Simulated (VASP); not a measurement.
# MoH6 (P4) in VASP: relaxation of cell and atoms with PBE

Aim: the relaxation of cell and atoms of MoH6 with PBE.

All numbers are computed with VASP 6.6.1; they aren't measurements. Logs are shortened: lines on timing, memory, paths and dates and some standing lists are left out, and cuts for length are marked.

## 1. The cell of the first run

It takes space group P4 (No. 75, tetragonal). The conventional cell has a = 4.898 Å, b = 4.898 Å, c = 3.219 Å, α = 90.00°, β = 90.00°, γ = 90.00°. Within 1.3 Å of H (site symmetry 1) lie 2 H at 0.98 Å. Within 2.5 Å of H (site symmetry 2) lie 4 H at 1.88 to 2.23 Å. Within 4.0 Å of Mo (site symmetry 4) lie 28 H at 2.93 to 3.96 Å and 2 Mo at 3.22 Å.

The cell was generated, and may not be a known phase.

## 2. Relaxation of cell and atoms, PBE

File INCAR:

```
SYSTEM = MoH6
PREC = Accurate
ENCUT = 500
EDIFF = 1E-7
ISMEAR = 0
SIGMA = 0.15
LREAL = .False.
LASPH = .True.
NELM = 120
ALGO = Normal
ISIF = 3
LWAVE = .False.
LCHARG = .False.
GGA = PE
IBRION = 2
NSW = 36
EDIFFG = -0.08
GGA_COMPAT = .False.
NELMIN = 4
```

File KPOINTS:

```
regular mesh
0
Gamma
  3 3 4
  0 0 0
```

File POSCAR:

```
MoH6
1.0
    4.8982005900      0.0000000000      0.0000000000
    0.0000000000      4.8982005900      0.0000000000
    0.0000000000      0.0000000000      3.2186492300
H Mo
6 1
Direct
    0.3749247400      0.5658424300      0.8062566700
    0.6250752600      0.4341575700      0.8062566700
    0.4341575700      0.3749247400      0.8062566700
    0.5658424300      0.6250752600      0.8062566700
    0.0000000000      0.5000000000      0.7202990800
    0.5000000000      0.0000000000      0.7202990800
    0.0000000000      0.0000000000      0.2175298200
```

Potentials or basis: VASP PAW PBE potentials, release 64 (H, Mo_sv).

Started as:

```
cat potpaw_PBE.64/H/POTCAR potpaw_PBE.64/Mo_sv/POTCAR > POTCAR
mpirun -np 1 vasp_std > vasp.out
```

OUTCAR:

```text
SYSTEM = MoH6
   PREC = Accurate
   ENCUT = 500
   EDIFF = 1E-7
   ISMEAR = 0
   LREAL = .False.
   LASPH = .True.
   NELM = 120
   ISIF = 3
   GGA = PE
   IBRION = 2
   NSW = 36
   EDIFFG = -0.08
   NELMIN = 4

 ion  position               nearest neighbor table
   1  0.375  0.566  0.806-
   2  0.625  0.434  0.806-
   3  0.434  0.375  0.806-
   4  0.566  0.625  0.806-
   5  0.000  0.500  0.720-
   6  0.500  0.000  0.720-
   7  0.000  0.000  0.218-

  LATTYP: Found a simple tetragonal cell.
 ALAT       =     4.8982005900
 C/A-ratio  =     0.6571084975

  Lattice vectors:

 A1 = (   4.8982005900,   0.0000000000,   0.0000000000)
 A2 = (   0.0000000000,   4.8982005900,   0.0000000000)
 A3 = (   0.0000000000,   0.0000000000,   3.2186492300)

Analysis of symmetry for initial positions (statically):
=====================================================================
 Subroutine PRICEL returns:
 Original cell was already a primitive cell.

 Routine SETGRP: Setting up the symmetry group for a
 simple tetragonal supercell.

 Subroutine GETGRP returns: Found  4 space group operations
 (whereof  4 operations were pure point group operations)
 out of a pool of 16 trial point group operations.

The static configuration has the point symmetry     .

Analysis of symmetry for dynamics (positions and initial velocities):
=====================================================================
 Subroutine PRICEL returns:
 Original cell was already a primitive cell.

 Routine SETGRP: Setting up the symmetry group for a
 simple tetragonal supercell.

 Subroutine GETGRP returns: Found  4 space group operations
 (whereof  4 operations were pure point group operations)
 out of a pool of 16 trial point group operations.

The dynamic configuration has the point symmetry     .

 Subroutine INISYM returns: Found  4 space group operations
 (whereof  4 operations are pure point group operations),
 and found     1 'primitive' translations

----------------------------------------------------------------------------------------

                                     Primitive cell

  volume of cell :      77.2230

  direct lattice vectors                    reciprocal lattice vectors
     4.898200590  0.000000000  0.000000000     0.204156604  0.000000000  0.000000000
     0.000000000  4.898200590  0.000000000     0.000000000  0.204156604  0.000000000
     0.000000000  0.000000000  3.218649230     0.000000000  0.000000000  0.310689338

  length of vectors
     4.898200590  4.898200590  3.218649230     0.204156604  0.204156604  0.310689338

  position of ions in fractional coordinates (direct lattice)
     0.374924740  0.565842430  0.806256670
     0.625075260  0.434157570  0.806256670
     0.434157570  0.374924740  0.806256670
     0.565842430  0.625075260  0.806256670
     0.000000000  0.500000000  0.720299080
     0.500000000  0.000000000  0.720299080
     0.000000000  0.000000000  0.217529820

  ion indices of the primitive-cell ions
   primitive index   ion index
                 1           1
                 2           2
                 3           3
                 4           4
                 5           5
                 6           6
                 7           7

----------------------------------------------------------------------------------------

 KPOINTS: regular mesh

Automatic generation of k-mesh.
 Grid dimensions read from file:
 generate k-points for:    3    3    4

 Generating k-lattice:

  Cartesian coordinates                     Fractional coordinates (reciprocal lattice)
     0.068052201  0.000000000  0.000000000     0.333333333  0.000000000  0.000000000
     0.000000000  0.068052201  0.000000000     0.000000000  0.333333333  0.000000000
     0.000000000  0.000000000  0.077672335     0.000000000  0.000000000  0.250000000

  Length of vectors
     0.068052201  0.068052201  0.077672335

  Shift w.r.t. Gamma in fractional coordinates (k-lattice)
     0.000000000  0.000000000  0.000000000

 Subroutine IBZKPT returns following result:
 ===========================================

 Found      9 irreducible k-points:

 Following reciprocal coordinates:
            Coordinates               Weight
  0.000000  0.000000  0.000000      1.000000
  0.333333  0.000000  0.000000      4.000000
  0.333333  0.333333  0.000000      4.000000
  0.000000  0.000000  0.250000      2.000000
  0.333333  0.000000  0.250000      8.000000
  0.333333  0.333333  0.250000      8.000000
  0.000000  0.000000  0.500000      1.000000
  0.333333  0.000000  0.500000      4.000000
  0.333333  0.333333  0.500000      4.000000
   k-points           NKPTS =      9   k-points in BZ     NKDIM =      9   number of bands    NBANDS=     14
   number of dos      NEDOS =    301   number of ions     NIONS =      7
   total plane-waves  NPLWV =  31104
   dimension x,y,z NGX =    36 NGY =   36 NGZ =   24
   dimension x,y,z NGXF=    72 NGYF=   72 NGZF=   48
   ions per type =               6   1
   NGX,Y,Z   is equivalent  to a cutoff of  12.22, 12.22, 12.40 a.u.
   NGXF,Y,Z  is equivalent  to a cutoff of  24.44, 24.44, 24.79 a.u.
 SYSTEM =  MoH6
   PREC   = accura    normal or accurate (medium, high low for compatibility)
   ISTART =      0    job   : 0-new  1-cont  2-samecut
   ICHARG =      2    charge: 1-file 2-atom 10-const
   ISPIN  =      1    spin polarized calculation?
   LNONCOLLINEAR =      F non collinear calculations
   LSORBIT =      F    spin-orbit coupling
   LASPH  =      T    aspherical Exc in radial PAW
   ENCUT  =  500.0 eV  36.75 Ry    6.06 a.u.   8.93  8.93  5.87*2*pi/ulx,y,z
   NELM   =    120;   NELMIN=  4; NELMDL= -5     # of ELM steps
   EDIFF  = 0.1E-06   stopping-criterion for ELM
   LREAL  =      F    real-space projection
   EDIFFG = -.8E-01   stopping-criterion for IOM
   NSW    =     36    number of steps for IOM
   IBRION =      2    ionic relax: 0-MD 1-quasi-New 2-CG
   NFREE  =      1    steps in history (QN), initial steepest desc. (CG)
   ISIF   =      3    stress and relaxation
   ISYM   =      2    0-nonsym 1-usesym 2-fastsym
   POTIM  = 0.5000    time-step for ionic-motion
   TEBEG  =    0.0;   TEEND  =   0.0 temperature during run
   PSTRESS=    0.0 pullay stress
   NELECT =      20.0000    total number of electrons
   NUPDOWN=      -1.0000    fix difference up-down
   EMIN   =  10.00;   EMAX   =-10.00  energy-range for DOS
   EFERMI =   0.00;   METHOD = LEGACY
   ISMEAR =     0;   SIGMA  =   0.15  broadening in eV -4-tet -1-fermi 0-gaus
   EFERMI_NEDOS =   21; number of points for ismear=-14 and -15
   IALGO  =     38    algorithm
   IMIX   =      4    mixing-type and parameters
     AMIX     =   0.40;   BMIX     =  1.00
     AMIX_MAG =   1.60;   BMIX_MAG =  1.00
  volume/ion in A,a.u.               =      11.03        74.45
  Fermi-wavevector in a.u.,A,eV,Ry     =   1.043524  1.971975 14.815969  1.088943
  Thomas-Fermi vector in A             =   2.178237
   LORBIT       =      0    0 simple, 1 ext, 2 COOP (PROOUT), +10 PAW based schemes
   GGA     = PE    functional components
   LHFCALC =     F    Hartree Fock is set to
   AEXX    =    0.0000 exact exchange contribution
   IVDW    =     0    specifies the selected vdW correction
   LEPSILON=     F    determine dielectric tensor
   LRPA    =     F    only Hartree local field effects (RPA)
 conjugate gradient relaxation of ions
 non-spin polarized calculation
 Gauss-broadening in eV      SIGMA  =   0.15
  energy-cutoff  :      500.00
  volume of cell :       77.22
 maximum number of plane-waves:      1972
 NGX is ok and might be reduce to    36

--------------------------------------- Ionic step        1  -------------------------------------------

 number of electron      19.9999995 magnetization

 Free energy of the ion-electron system (eV)
  ---------------------------------------------------
  ext. energy  EPLUGINS =         0.00000000
  ---------------------------------------------------
  free energy    TOTEN  =       -18.83840189 eV

  energy without entropy =      -18.74056367  energy(sigma->0) =      -18.78948278

------------------------ aborting loop because EDIFF is reached ----------------------------------------

  FORCE on cell =-STRESS in cart. coord.  units (eV):
  Direction    XX          YY          ZZ          XY          YZ          ZX
  --------------------------------------------------------------------------------------
  -------------------------------------------------------------------------------------
  Total       -5.6736561     -5.6736561     -9.4141649      0.0000000      0.0000000      0.0000000
  in kB     -117.7136450   -117.7136450   -195.3194996      0.0000001      0.0000000      0.0000000
  external PRESSURE =    -143.5822632 kB  Pullay stress =       0.0000000 kB
[... 573 lines left out ...]
 k-point     9 :       0.3333    0.3333    0.5000
  band No.  band energies     occupation
      1     -57.8229      2.00000
      2     -32.6130      2.00000
      3     -31.8520      2.00000
      4     -31.8520      2.00000
      5      -3.3276      2.00000
      6      -3.0801      2.00000
      7      -1.2464      2.00000
      8       0.2039      2.00000
      9       0.2434      2.00000
     10       1.8316      2.00000
     11       4.9226      0.00000
     12       5.3889      0.00000
     13       5.5858      0.00000
     14       9.5149      0.00000

[... ionic steps 4 to 31 ...]

--------------------------------------- Ionic step       32  -------------------------------------------

 number of electron      19.9999999 magnetization

------------------------ aborting loop because EDIFF is reached ----------------------------------------

  FORCE on cell =-STRESS in cart. coord.  units (eV):
  Direction    XX          YY          ZZ          XY          YZ          ZX
  --------------------------------------------------------------------------------------
  -------------------------------------------------------------------------------------
  Total       -0.2565663     -0.2565663     -0.3960680     -0.0000001      0.0000000      0.0000000
  in kB       -9.2664889     -9.2664889    -14.3049187     -0.0000019      0.0000000      0.0000000
  external PRESSURE =     -10.9459655 kB  Pullay stress =       0.0000000 kB
[... 67 lines left out ...]
  energy  without entropy=      -29.5248765531  energy(sigma->0) =      -29.52487655

--------------------------------------- Ionic step       34  -------------------------------------------

 number of electron      20.0000000 magnetization

 Free energy of the ion-electron system (eV)
  ---------------------------------------------------
  ext. energy  EPLUGINS =         0.00000000
  ---------------------------------------------------
  free energy    TOTEN  =       -29.52676155 eV

  energy without entropy =      -29.52676155  energy(sigma->0) =      -29.52676155

 E-fermi :   3.9205     XC(G=0): -10.2517

 val. band max:        3.3442221385   @ k =   0.0000   0.0000   0.5000
 cond. band min:       4.5226747954   @ k =   0.3333   0.0000   0.0000
 fundamental gap:      1.1784526569
 Fermi energy:         3.9205337600

 k-point     1 :       0.0000    0.0000    0.0000
  band No.  band energies     occupation
      1     -57.0600      2.00000
      2     -31.2451      2.00000
      3     -31.1291      2.00000
      4     -31.1291      2.00000
      5      -6.3713      2.00000
      6      -1.9367      2.00000
      7      -0.6812      2.00000
      8       1.3729      2.00000
      9       1.3729      2.00000
     10       2.4195      2.00000
     11       5.6191      0.00000
     12       5.6191      0.00000
[... 170 lines left out ...]
  FREE ENERGIE OF THE ION-ELECTRON SYSTEM (eV)
  ---------------------------------------------------
  free  energy   TOTEN  =       -29.5267615472 eV

  energy  without entropy=      -29.5267615454  energy(sigma->0) =      -29.52676155

 reached required accuracy - stopping structural energy minimisation
```

It took 4.8 min on 1 thread of Intel Xeon 8481C, shared host; peak memory 0.19 GiB.

What came out:

```yaml
Free_energy: -29.5268 eV
Relaxed_volume: 6.27 Å³/atom
Relaxed_cell: a = 3.753 Å, b = 3.753 Å, c = 3.116 Å, α = 90.00°, β = 90.00°, γ = 90.00°
Space_group_after_relaxing_to_0.1_Å: P4mm (No. 99)
Energy_gained_by_relaxing: 1526.9 meV/atom
Ionic_steps: 34
Pressure_after_relaxing: 0.0 GPa
Largest_force_after_relaxing: 0.074 eV/Å
Band_gap_on_the_k_mesh: 1.18 eV (least direct gap 2.39 eV)
```

Forces on the atoms (eV/Å):
```
H    0.068 -0.001 -0.028
H   -0.068  0.001 -0.028
H    0.001  0.068 -0.028
H   -0.001 -0.068 -0.028
H    0.000  0.000  0.043
H    0.000  0.000  0.043
Mo   0.000  0.000  0.026
```

Step by step:
| step | energy change (eV) | largest force (eV/Å) | pressure (GPa) | volume (Å³) |
| --- | --- | --- | --- | --- |
| 1 | 0.0000 | 2.7462 | -14.36 | 77.22 |
| 2 | -2.0112 | 0.7877 | -19.09 | 66.68 |
| 3 | -4.2713 | 0.8676 | -19.15 | 51.19 |
| 4 | -1.0450 | 1.4486 | 126.80 | 27.53 |
| 5 | -4.8344 | 0.9551 | -12.91 | 45.61 |
| 6 | -5.2553 | 1.2412 | 20.89 | 35.85 |
| 7 | -6.6217 | 0.9135 | 42.15 | 34.43 |
| 8 | -6.6196 | 0.9660 | 43.46 | 34.36 |
| 9 | -8.2222 | 0.9968 | 2.91 | 44.21 |
| 10 | -8.2778 | 1.4571 | -3.82 | 48.02 |
| 11 | -8.2798 | 1.1728 | -1.75 | 46.67 |
| 12 | -8.6767 | 1.2341 | 0.00 | 48.48 |
| 13 | -8.7666 | 2.1815 | 1.98 | 49.66 |
| 14 | -8.9536 | 2.0028 | -0.13 | 50.60 |
| 15 | -9.3652 | 1.4098 | -5.95 | 53.48 |
| 16 | -9.4923 | 0.2564 | -13.68 | 59.53 |
| 17 | -9.5523 | 0.6006 | -11.29 | 57.14 |
| 18 | -9.8155 | 0.3374 | -10.29 | 55.08 |
| 19 | -10.1911 | 0.5751 | -5.48 | 50.05 |
| 20 | -10.2021 | 0.7325 | -3.87 | 49.02 |
| 21 | -10.3436 | 0.6109 | -1.39 | 47.31 |
| 22 | -10.4571 | 2.0236 | 5.42 | 43.98 |
| 23 | -10.5128 | 1.5702 | 4.60 | 43.59 |
| 24 | -10.6037 | 0.2962 | 2.65 | 42.42 |
| 25 | -10.6096 | 0.2286 | 2.17 | 42.03 |
| 26 | -10.6157 | 0.2255 | 1.86 | 42.16 |
| 27 | -10.6318 | 0.2174 | 0.94 | 42.53 |
| 28 | -10.6545 | 0.2060 | -0.71 | 43.29 |
| 29 | -10.6661 | 0.2001 | -3.43 | 44.83 |
| 30 | -10.6751 | 0.2577 | -2.10 | 44.71 |
| 31 | -10.6765 | 0.4867 | -1.30 | 44.63 |
| 32 | -10.6845 | 0.1387 | -1.09 | 44.36 |
| 33 | -10.6865 | 0.1361 | -0.90 | 44.14 |
| 34 | -10.6884 | 0.0739 | 0.01 | 43.88 |

Final structure:
```cif
data_structure
_symmetry_space_group_name_H-M 'P 1'
_symmetry_Int_Tables_number 1
_cell_length_a 3.7528
_cell_length_b 3.7528
_cell_length_c 3.1160
_cell_angle_alpha 90.000
_cell_angle_beta 90.000
_cell_angle_gamma 90.000
_cell_volume 43.88
loop_
_atom_site_label
_atom_site_type_symbol
_atom_site_fract_x
_atom_site_fract_y
_atom_site_fract_z
_atom_site_occupancy
H1 H 0.21817 0.77063 0.67115 1
H2 H 0.78183 0.22937 0.67115 1
H3 H 0.22937 0.21817 0.67115 1
H4 H 0.77063 0.78183 0.67115 1
H5 H 0.00000 0.50000 0.07562 1
H6 H 0.50000 0.00000 0.07562 1
Mo1 Mo 0.00000 0.00000 0.04731 1
```

Caveat: the k points lie up to 0.56 Å⁻¹ apart in the final cell; the volume moved by over 15 % at a fixed basis, so the end points are rough; the relaxation stopped at a loose force limit of 0.08 eV/Å, so its end isn't a converged minimum. A k mesh can miss the band edges.
